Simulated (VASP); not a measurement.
CsCaH3, 5 atoms in the cell. It takes space group Pm-3m (No. 221, cubic). Conventional cell: a = 4.702 Å, b = 4.702 Å, c = 4.702 Å, α = 90.00°, β = 90.00°, γ = 90.00°. Cs (site symmetry m-3m) has 12 H at 3.32 Å and 8 Ca at 4.07 Å within 4.4 Å. Ca (site symmetry m-3m) has 6 H at 2.35 Å within 3.1 Å. Within 3.1 Å of H (site symmetry 4/mmm) lie 2 Ca at 2.35 Å. 

| Quantity | Value |
| --- | --- |
| Program | VASP 6.6.1 |
| Task | single point |
| Functional | LDA |
| Potentials or basis | VASP PAW LDA potentials, release 64 (Cs_sv, Ca_sv, H) |
| Cutoff | 500 eV |
| k mesh | 4 × 4 × 4 |
| Occupations | gaussian, width 0.01 eV |
| Spin | no spin polarisation |
| Dipole correction | no |
| Further INCAR settings | ALGO = Normal; EDIFF = 1e-06; NBANDS = 19 |

Potentials or basis: VASP PAW LDA potentials, release 64 (Cs_sv, Ca_sv, H).

Launch:

```sh
$ cat potpaw_LDA.64/Cs_sv/POTCAR potpaw_LDA.64/Ca_sv/POTCAR potpaw_LDA.64/H/POTCAR > POTCAR
$ mpirun -np 1 vasp_std > vasp.out
```

Hardware: 1 thread of Intel Xeon 8259CL, with other jobs on the host.

Problem. Estimate the wall time of this run.

Solution. Wall time 32 s on 1 thread of Intel Xeon 8259CL (shared host), peak memory 0.18 GiB. Counts: scf iterations 14, k points 10.
